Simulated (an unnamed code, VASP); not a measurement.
**CdSe: VASP beside the unnamed code**

```xyz
4
Lattice="4.2271 0.0000 0.0000 -2.1135 3.6608 0.0000 0.0000 0.0000 7.0452" Properties=species:S:1:pos:R:3 pbc="T T T"
Cd    0.0000    2.4405    0.0171
Cd    2.1135    1.2203    3.5397
Se    0.0000    2.4405    2.6318
Se    2.1135    1.2203    6.1545
```

Change from the starting cell: strained cell.

Alike in both runs: functional LDA; k mesh 9 × 9 × 4; occupations gaussian, width 0.02 eV; no spin polarisation.

The unnamed code relaxed the structure, and its values are those at the end. VASP's run is a single point on that final structure, the one shown.

|  | VASP | unnamed code |
| --- | --- | --- |
| version | VASP 6.6.1 | unnamed code |
| potentials or method | VASP PAW LDA potentials, release 64 (Cd, Se) | scalar-relativistic, plane waves, PAW |
| plane-wave cutoff (eV) | 500 | 420 |
| valence electrons in the cell | 36 | 72 |

```tsv
	VASP	unnamed code	unnamed code less VASP
gap on the k mesh at the Fermi level (eV)	0.44	0.41	-0.032
least direct gap on the mesh (eV)	0.44	0.41	-0.032
pressure (GPa)	0.2	-0.3	-0.48
```

LDA's correlation is that of Perdew and Zunger in VASP and of Perdew and Wang (1992) in the unnamed code. VASP's potentials hold 36 valence electrons a cell and the unnamed code's 72, so a difference there can come from the potentials and not from the codes. The unnamed code's warnings: stress scf threshold loose.

How long it took:

|  | VASP | unnamed code |
| --- | --- | --- |
| wall time | not given | 4.6 s |
| run on | 1 core | 4 threads |
| processor | Intel Xeon 8259CL | Intel Xeon Platinum 8488C (Sapphire Rapids) |
| launch command | `mpirun -np 1 vasp_std > vasp.out` | `dft run input.yaml --threads 4 --pin off --max-ram 10240MiB --backend cpu --events-out ev --progress --plain --runs-dir out` |

Each time is that of a single run on a host shared with other jobs, which can slow it. The unnamed code's time covers its whole relaxation, of 2 steps. The unnamed code was a development build.
